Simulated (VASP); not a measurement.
# H4NF (P6_3mc) in VASP: single point with PBE0

Aim: the single point of H4NF with PBE0.

Program: VASP 6.6.1. These are calculated values, not measurements. Logs are shortened: lines on timing, memory, paths and dates and some standing lists are left out, and cuts for length are marked.

## Step 1: The cell of the first run

The structure is hexagonal, space group P6_3mc (No. 186). Conventional cell: a = 4.429 Å, b = 4.429 Å, c = 7.165 Å, α = 90.00°, β = 90.00°, γ = 120.00°. H (site symmetry 3m) has 1 N at 1.04 Å within 1.4 Å. H (site symmetry m) has 1 N at 1.04 Å within 1.4 Å. N (site symmetry 3m) has 4 H at 1.04 Å within 1.4 Å. F (site symmetry 3m) has 4 H at 1.66 Å within 2.2 Å.

## Step 2: Single point, PBE0

The input, POSCAR:

```
H4NF
1.0
    4.4289519500      0.0000000000      0.0000000000
   -2.2144759800      3.8355849000      0.0000000000
    0.0000000000      0.0000000000      7.1646250600
H N F
8 2 2
Direct
    0.3333333300      0.6666666700      0.2291312700
    0.6666666700      0.3333333300      0.7291312700
    0.4613533600      0.5386466400      0.4225856300
    0.9227067200      0.4613533600      0.9225856300
    0.4613533600      0.9227067200      0.4225856300
    0.5386466400      0.4613533600      0.9225856300
    0.0772932800      0.5386466400      0.4225856300
    0.5386466400      0.0772932800      0.9225856300
    0.3333333300      0.6666666700      0.3744259900
    0.6666666700      0.3333333300      0.8744259900
    0.3333333300      0.6666666700     -0.0028141300
    0.6666666700      0.3333333300      0.4971858700
```

The input, INCAR.step1:

```
SYSTEM = H4NF
ALGO     = Normal         ! electronic algorithm
EDIFF    = 1E-5           ! SCF threshold, eV
ENCUT    = 520            ! plane-wave cutoff, eV
GGA      = PE             ! functional
ISIF     = 2              ! what is computed and relaxed
ISMEAR   = -1             ! smearing method
KPAR     = 2            
LASPH    = .TRUE.         ! aspherical terms in the spheres
LCHARG   = .FALSE.        ! write CHGCAR
LREAL    = .FALSE.        ! projectors in reciprocal space
LWAVE    = .TRUE.         ! write WAVECAR
NBANDS   = 28             ! bands
NELM     = 60             ! most SCF steps
PREC     = Accurate       ! precision mode
SIGMA    = 0.02           ! smearing width, eV
```

The input, INCAR.step2:

```
SYSTEM = H4NF
AEXX     = 0.25           ! exact-exchange fraction
ALGO     = Normal         ! electronic algorithm
EDIFF    = 1E-7           ! SCF threshold, eV
ENCUT    = 520            ! plane-wave cutoff, eV
GGA      = PE             ! functional
ISIF     = 2              ! what is computed and relaxed
ISMEAR   = -1             ! smearing method
ISTART   = 1            
KPAR     = 2            
LASPH    = .TRUE.         ! aspherical terms in the spheres
LCHARG   = .FALSE.        ! write CHGCAR
LHFCALC  = .TRUE.         ! exact exchange
LREAL    = .FALSE.        ! projectors in reciprocal space
LWAVE    = .FALSE.        ! write WAVECAR
NBANDS   = 28             ! bands
NELM     = 60             ! most SCF steps
PREC     = Accurate       ! precision mode
PRECFOCK = Fast         
SIGMA    = 0.02           ! smearing width, eV
```

The input, KPOINTS:

```
k-points
0
G
  6 6 2
  0 0 0
```

Potentials or basis: VASP PAW PBE potentials, release 64 (H, N, F).

Run with:

```console
> cat potpaw_PBE.64/H/POTCAR potpaw_PBE.64/N/POTCAR potpaw_PBE.64/F/POTCAR > POTCAR
> cp INCAR.step1 INCAR
> mpirun -np 2 vasp_std > vasp.out
> cp INCAR.step2 INCAR
> mpirun -np 2 vasp_std > vasp.out
```

OUTCAR:

```text
SYSTEM = H4NF
   AEXX = 0.25
   EDIFF = 1E-7
   ENCUT = 520
   GGA = PE
   ISIF = 2
   ISMEAR = -1
   ISTART = 1
   LASPH = .TRUE.
   LHFCALC = .TRUE.
   LREAL = .FALSE.
   NELM = 60
   PREC = Accurate
   PRECFOCK = Fast

 ion  position               nearest neighbor table
   1  0.333  0.667  0.229-   9 1.04
   2  0.667  0.333  0.729-  10 1.04
   3  0.461  0.539  0.423-   9 1.04
   4  0.923  0.461  0.923-  10 1.04
   5  0.461  0.923  0.423-   9 1.04
   6  0.539  0.461  0.923-  10 1.04
   7  0.077  0.539  0.423-   9 1.04
   8  0.539  0.077  0.923-  10 1.04
   9  0.333  0.667  0.374-   7 1.04   5 1.04   3 1.04   1 1.04
  10  0.667  0.333  0.874-   4 1.04   8 1.04   6 1.04   2 1.04
  11  0.333  0.667  0.997-
  12  0.667  0.333  0.497-

  LATTYP: Found a hexagonal cell.
 ALAT       =     4.4289519500
 C/A-ratio  =     1.6176795641

  Lattice vectors:

 A1 = (   4.4289519500,   0.0000000000,   0.0000000000)
 A2 = (  -2.2144759800,   3.8355849000,   0.0000000000)
 A3 = (   0.0000000000,   0.0000000000,   7.1646250600)

Analysis of symmetry for initial positions (statically):
=====================================================================
 Subroutine PRICEL returns:
 Original cell was already a primitive cell.

 Routine SETGRP: Setting up the symmetry group for a
 hexagonal supercell.

 Subroutine GETGRP returns: Found 12 space group operations
 (whereof  6 operations were pure point group operations)
 out of a pool of 24 trial point group operations.

The static configuration has the point symmetry C_3v.
 The point group associated with its full space group is C_6v.

Analysis of symmetry for dynamics (positions and initial velocities):
=====================================================================
 Subroutine PRICEL returns:
 Original cell was already a primitive cell.

 Routine SETGRP: Setting up the symmetry group for a
 hexagonal supercell.

 Subroutine GETGRP returns: Found 12 space group operations
 (whereof  6 operations were pure point group operations)
 out of a pool of 24 trial point group operations.

The dynamic configuration has the point symmetry C_3v.
 The point group associated with its full space group is C_6v.

 Subroutine INISYM returns: Found 12 space group operations
 (whereof  6 operations are pure point group operations),
 and found     1 'primitive' translations

----------------------------------------------------------------------------------------

                                     Primitive cell

  volume of cell :     121.7099

  direct lattice vectors                    reciprocal lattice vectors
     4.428951950  0.000000000  0.000000000     0.225787051  0.130358215  0.000000000
    -2.214475980  3.835584900  0.000000000     0.000000000  0.260716429  0.000000000
     0.000000000  0.000000000  7.164625060     0.000000000  0.000000000  0.139574645

  length of vectors
     4.428951950  4.428951952  7.164625060     0.260716430  0.260716429  0.139574645

  position of ions in fractional coordinates (direct lattice)
     0.333333330  0.666666670  0.229131270
     0.666666670  0.333333330  0.729131270
     0.461353360  0.538646640  0.422585630
     0.922706720  0.461353360  0.922585630
     0.461353360  0.922706720  0.422585630
     0.538646640  0.461353360  0.922585630
     0.077293280  0.538646640  0.422585630
     0.538646640  0.077293280  0.922585630
     0.333333330  0.666666670  0.374425990
     0.666666670  0.333333330  0.874425990
     0.333333330  0.666666670  0.997185870
     0.666666670  0.333333330  0.497185870

  ion indices of the primitive-cell ions
   primitive index   ion index
                 1           1
                 2           2
                 3           3
                 4           4
                 5           5
                 6           6
                 7           7
                 8           8
                 9           9
                10          10
                11          11
                12          12

----------------------------------------------------------------------------------------

 KPOINTS: k-points

Automatic generation of k-mesh.
 Grid dimensions read from file:
 generate k-points for:    6    6    2

 Generating k-lattice:

  Cartesian coordinates                     Fractional coordinates (reciprocal lattice)
     0.037631175  0.021726369  0.000000000     0.166666667 -0.000000000  0.000000000
     0.000000000  0.043452738  0.000000000     0.000000000  0.166666667  0.000000000
     0.000000000  0.000000000  0.069787323     0.000000000  0.000000000  0.500000000

  Length of vectors
     0.043452738  0.043452738  0.069787323

  Shift w.r.t. Gamma in fractional coordinates (k-lattice)
     0.000000000  0.000000000  0.000000000

 Subroutine IBZKPT returns following result:
 ===========================================

 Found     14 irreducible k-points:

 Following reciprocal coordinates:
            Coordinates               Weight
  0.000000  0.000000  0.000000      1.000000
  0.166667 -0.000000  0.000000      6.000000
  0.333333  0.000000  0.000000      6.000000
  0.500000 -0.000000  0.000000      3.000000
  0.166667  0.166667  0.000000      6.000000
  0.333333  0.166667  0.000000     12.000000
  0.333333  0.333333  0.000000      2.000000
  0.000000  0.000000  0.500000      1.000000
  0.166667 -0.000000  0.500000      6.000000
  0.333333  0.000000  0.500000      6.000000
  0.500000 -0.000000  0.500000      3.000000
  0.166667  0.166667  0.500000      6.000000
  0.333333  0.166667  0.500000     12.000000
  0.333333  0.333333  0.500000      2.000000
   k-points           NKPTS =     14   k-points in BZ     NKDIM =     72   number of bands    NBANDS=     28
   number of dos      NEDOS =    301   number of ions     NIONS =     12
   total plane-waves  NPLWV =  69984
   dimension x,y,z NGX =    36 NGY =   36 NGZ =   54
   dimension x,y,z NGXF=    72 NGYF=   72 NGZF=  108
   ions per type =               8   2   2
   NGX,Y,Z   is equivalent  to a cutoff of  13.51, 13.51, 12.53 a.u.
   NGXF,Y,Z  is equivalent  to a cutoff of  27.03, 27.03, 25.06 a.u.
 SYSTEM =  H4NF
   PREC   = accura    normal or accurate (medium, high low for compatibility)
   ISTART =      1    job   : 0-new  1-cont  2-samecut
   ICHARG =      0    charge: 1-file 2-atom 10-const
   ISPIN  =      1    spin polarized calculation?
   LNONCOLLINEAR =      F non collinear calculations
   LSORBIT =      F    spin-orbit coupling
   LASPH  =      T    aspherical Exc in radial PAW
   ENCUT  =  520.0 eV  38.22 Ry    6.18 a.u.   8.23  8.23 13.32*2*pi/ulx,y,z
   NELM   =     60;   NELMIN=  2; NELMDL=  0     # of ELM steps
   EDIFF  = 0.1E-06   stopping-criterion for ELM
   LREAL  =      F    real-space projection
   EDIFFG = 0.1E-05   stopping-criterion for IOM
   NSW    =      0    number of steps for IOM
   IBRION =     -1    ionic relax: 0-MD 1-quasi-New 2-CG
   NFREE  =      0    steps in history (QN), initial steepest desc. (CG)
   ISIF   =      2    stress and relaxation
   ISYM   =      3    0-nonsym 1-usesym 2-fastsym
   POTIM  = 0.5000    time-step for ionic-motion
   TEBEG  =    0.0;   TEEND  =   0.0 temperature during run
   PSTRESS=    0.0 pullay stress
   NELECT =      32.0000    total number of electrons
   NUPDOWN=      -1.0000    fix difference up-down
   EMIN   =  10.00;   EMAX   =-10.00  energy-range for DOS
   EFERMI =   0.00;   METHOD = LEGACY
   ISMEAR =    -1;   SIGMA  =   0.02  broadening in eV -4-tet -1-fermi 0-gaus
   EFERMI_NEDOS =   21; number of points for ismear=-14 and -15
   IALGO  =     38    algorithm
   IMIX   =      1    mixing-type and parameters
     AMIX     =   0.40;   BMIX     =  1.00
     AMIX_MAG =   1.60;   BMIX_MAG =  1.00
  volume/ion in A,a.u.               =      10.14        68.44
  Fermi-wavevector in a.u.,A,eV,Ry     =   1.048776  1.981900 14.965476  1.099931
  Thomas-Fermi vector in A             =   2.183712
   LORBIT       =      0    0 simple, 1 ext, 2 COOP (PROOUT), +10 PAW based schemes
   GGA     = PE    functional components
   LHFCALC =     T    Hartree Fock is set to
   PRECFOCK=fast      Normal, Fast or Accurate (Low or Medium for compatibility)
   ENCUT4O =  -1.0   cutoff for four orbital integrals eV
   NKREDX  =     1    reduce k-point grid by
   NKREDY  =     1    reduce k-point grid by
   NKREDZ  =     1    reduce k-point grid by
   AEXX    =    0.2500 exact exchange contribution
   HFSCREEN=    0.0000 screening length (either q_TF or 0.3 A-1)
   HFSCREENC=   0.0000 screening length for correlation (either q_TF or 0.3 A-1)
   ENCUTFOCK=  -1.0 apply spherical cutoff to Coloumb kernel
   IVDW    =     0    specifies the selected vdW correction
   LEPSILON=     F    determine dielectric tensor
   LRPA    =     F    only Hartree local field effects (RPA)
 non-spin polarized calculation
  energy-cutoff  :      520.00
  volume of cell :      121.71
 maximum number of plane-waves:      3297
 NGX is ok and might be reduce to    36
  NGX = 18; NGY = 18; NGZ = 30

 number of electron      32.0000013 magnetization

 Free energy of the ion-electron system (eV)
  ---------------------------------------------------
  ext. energy  EPLUGINS =         0.00000000
  ---------------------------------------------------
  free energy    TOTEN  =       -73.11995127 eV

  energy without entropy =      -73.11995127  energy(sigma->0) =      -73.11995127

 E-fermi :  -5.5419     XC(G=0):  -5.0973

 val. band max:       -6.0592835151   @ k =   0.3333   0.3333   0.0000
 cond. band min:       2.5211700143   @ k =   0.0000   0.0000   0.0000
 fundamental gap:      8.5804535294
 Fermi energy:        -5.5418566307

 k-point     1 :       0.0000    0.0000    0.0000
  band No.  band energies     occupation
      1     -26.9966      2.00000
      2     -26.9042      2.00000
      3     -22.4615      2.00000
      4     -22.2947      2.00000
      5     -11.2299      2.00000
      6     -11.2299      2.00000
[... 20 lines left out ...]
     27      10.6246      0.00000
[... 381 lines left out ...]
      6     -11.4183      2.00000
[... 20 lines left out ...]
     27      11.3431      0.00000
     28      11.3431      0.00000

------------------------ aborting loop because EDIFF is reached ----------------------------------------

  FORCE on cell =-STRESS in cart. coord.  units (eV):
  Direction    XX          YY          ZZ          XY          YZ          ZX
  --------------------------------------------------------------------------------------
  -------------------------------------------------------------------------------------
  Total       -0.2079240     -0.2079240     -0.1585602      0.0000000      0.0000000      0.0000000
  in kB       -2.7370900     -2.7370900     -2.0872710      0.0000000      0.0000000      0.0000000
  external PRESSURE =      -2.5204837 kB  Pullay stress =       0.0000000 kB

 VOLUME and BASIS-vectors are now :
 -----------------------------------------------------------------------------
  energy-cutoff  :      520.00
  volume of cell :      121.71
      direct lattice vectors                 reciprocal lattice vectors
     4.428951950  0.000000000  0.000000000     0.225787051  0.130358215  0.000000000
    -2.214475980  3.835584900  0.000000000     0.000000000  0.260716429  0.000000000
     0.000000000  0.000000000  7.164625060     0.000000000  0.000000000  0.139574645

 POSITION                                       TOTAL-FORCE (eV/Angst)
 -----------------------------------------------------------------------------------
     -0.00000      2.55706      1.64164        -0.000000     -0.000000      0.014344
      2.21448      1.27853      5.22395        -0.000000     -0.000000      0.014344
      0.85049      2.06602      3.02767        -0.016779      0.009688     -0.004757
      3.06497      1.76956      6.60998        -0.016779     -0.009688     -0.004757
     -0.00000      3.53912      3.02767         0.000000     -0.019375     -0.004757
      1.36398      1.76956      6.60998         0.016779     -0.009688     -0.004757
     -0.85049      2.06602      3.02767         0.016779      0.009688     -0.004757
      2.21448      0.29646      6.60998        -0.000000      0.019375     -0.004757
     -0.00000      2.55706      2.68262        -0.000000     -0.000000     -0.002907
      2.21448      1.27853      6.26493        -0.000000     -0.000000     -0.002907
     -0.00000      2.55706      7.14446        -0.000000     -0.000000      0.002835
      2.21448      1.27853      3.56215        -0.000000     -0.000000      0.002835
 -----------------------------------------------------------------------------------
    total drift:                               -0.000013      0.000024      0.008862

  FREE ENERGIE OF THE ION-ELECTRON SYSTEM (eV)
  ---------------------------------------------------
  free  energy   TOTEN  =       -73.1199512678 eV

  energy  without entropy=      -73.1199512678  energy(sigma->0) =      -73.11995127
```

It took 18 min on 2 MPI ranks of Intel Xeon Platinum 8259CL at 2.50GHz (Skylake/Cascade Lake), shared host; peak memory 0.28 GiB.

Results:

```
Free energy            : -73.1200 eV
Pressure               : -0.3 GPa
Largest force          : 0.020 eV/Å
Band gap on the k mesh : 8.58 eV (least direct gap 8.85 eV)
```

Forces in eV/Å, atoms in the order of the input:
```
H    0.000  0.000  0.014
H    0.000  0.000  0.014
H   -0.017  0.010 -0.005
H   -0.017 -0.010 -0.005
H    0.000 -0.019 -0.005
H    0.017 -0.010 -0.005
H    0.017  0.010 -0.005
H    0.000  0.019 -0.005
N    0.000  0.000 -0.003
N    0.000  0.000 -0.003
F    0.000  0.000  0.003
F    0.000  0.000  0.003
```

Levels at points of the mesh, in eV from the valence-band top:
```tsv
k point	band 12	band 13	band 14	band 15	band 16	band 17	band 18	band 19	band 20	band 21
(0.00, 0.00, 0.00)	-0.47	-0.47	-0.46	-0.27	-0.27	8.58	11.29	12.10	15.35	15.35
(0.50, 0.00, 0.00)	-0.68	-0.27	-0.27	-0.06	-0.03	11.02	11.60	12.06	12.79	13.80
(0.00, 0.00, 0.50)	-0.56	-0.37	-0.37	-0.37	-0.37	9.59	9.59	14.16	14.16	15.58
(0.50, 0.00, 0.50)	-0.81	-0.17	-0.17	-0.16	-0.16	11.37	11.37	12.51	12.51	14.30
```

Caveat: the k points lie up to 0.44 Å⁻¹ apart; the PAW data sets were made with another functional, which shifts forces and pressure a little. A k mesh can miss the band edges.
